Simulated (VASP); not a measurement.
SbPt: single point with PBEsol

Crystal: SbPt.

```xyz
4
Lattice="4.1200 0.0000 0.0000 -2.0600 3.5680 0.0000 0.0000 0.0000 5.4700" Properties=species:S:1:pos:R:3 pbc="T T T"
Pt   -0.0012    0.0146    2.7271
Pt   -0.0353   -0.0053   -0.0224
Sb    2.0347    1.1475    4.0898
Sb   -0.0157    2.3931    1.3359
```

This cell differs from its parent crystal: atoms moved at random.

```
Program                : VASP 6.6.1
Task                   : single point
Functional             : PBEsol
Potentials or basis    : VASP PAW PBE potentials, release 64 (Pt, Sb)
Cutoff                 : 520 eV
k mesh                 : 8 × 8 × 5
Occupations            : fermi-dirac, width 0.05 eV
Spin                   : no spin polarisation
Dipole correction      : no
Further INCAR settings : ALGO = Normal; EDIFF = 1e-06; NBANDS = 23
```

```json
{
  "Pressure": "3.5 GPa",
  "Largest force": "0.380 eV/Å",
  "Band gap on the k mesh": "zero (bands 15 and 16 overlap by 3.01 eV)"
}
```

Forces in eV/Å, atoms in the order of the input:
```
Pt  -0.070 -0.143 -0.231
Pt   0.041 -0.095  0.166
Sb   0.067  0.371 -0.050
Sb  -0.038 -0.133  0.115
```

Stress tensor (GPa, compression positive):
```
 4.62  0.19  0.03
 0.19  2.90 -0.04
 0.03 -0.04  3.07
```

Levels at points of the mesh, in eV from the Fermi level:
```
           k point  band 13  band 14  band 15  band 16  band 17  band 18
(0.00, 0.00, 0.00)    -0.20     0.02     0.75     2.30     2.40     3.57
(0.50, 0.00, 0.00)    -2.79    -2.39    -2.18    -0.58     1.94     4.20
(0.00, 0.50, 0.00)    -2.71    -2.35    -2.21    -0.58     1.87     4.21
(0.50, 0.50, 0.00)    -2.78    -2.38    -2.18    -0.58     1.93     4.17
```

Run time: 2.6 min on 1 thread of Intel(R) Xeon(R) Platinum 8488C (Sapphire Rapids), on a shared host, peak memory 0.4 GiB.

Caveat: the cell differs from its parent crystal (atoms moved at random); the cell stands under pressure; the PAW data sets were made with another functional, which shifts forces and pressure a little; spin-orbit coupling is left out, which moves the levels of the heavy elements.
